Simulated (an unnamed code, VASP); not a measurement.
MoS2: VASP beside the unnamed code

```
CELL_PARAMETERS angstrom
1.60009 0.92381 6.22819
-1.60009 0.92381 6.22819
0.00000 -1.84763 6.22819
ATOMIC_POSITIONS crystal
Mo 0.00000 0.00000 0.00000
S 0.25000 0.25000 0.25000
S 0.41700 0.41700 0.41700
```

Alike in both runs: task single point; functional r2SCAN; k mesh 10 × 10 × 10; no spin polarisation.

|  | VASP | unnamed code |
| --- | --- | --- |
| version | VASP 6.6.1 | unnamed code |
| potentials or method | VASP PAW PBE potentials, release 64 (Mo_sv, S) | PAW plane waves |
| plane-wave cutoff (eV) | 520 | 500 |
| occupations | fermi-dirac, width 0.1 eV | fermi-dirac |
| valence electrons in the cell | 26 | 26 |

The unnamed code gave:

| Property | Result |
| --- | --- |
| pressure (GPa) | -1.7 |
| traceless stress, the component that is largest in VASP (GPa) | 0.21 |
| rms of the force components (eV/Å) | 0.147 |

Estimate VASP's values.

pressure (GPa): -1.7; traceless stress, the component that is largest in VASP (GPa): 0.16; rms of the force components (eV/Å): 0.145.

VASP's potentials were made for PBE, not for r2SCAN. Atom by atom the forces differ by 0.002 eV/Å (rms over components). The unnamed code's warnings: structure snapped to symmetry.

Run times:

|  | VASP | unnamed code |
| --- | --- | --- |
| wall time | not given | 56 s |
| run on | 1 core | 1 thread |
| processor | Intel Xeon Platinum 8259CL (Skylake/Cascade Lake) | Arm Neoverse V2 |
| launch command | `mpirun -np 1 vasp_std > vasp.out` | `dft run input.yaml --threads 1 --pin off --max-ram 2560MiB --backend cpu --events-out ev --progress --plain --runs-dir out` |

Each time is that of a single run on a host shared with other jobs, which can slow it. A time includes anything else that the run computed. The unnamed code was a development build. These times show the scale of the cost.
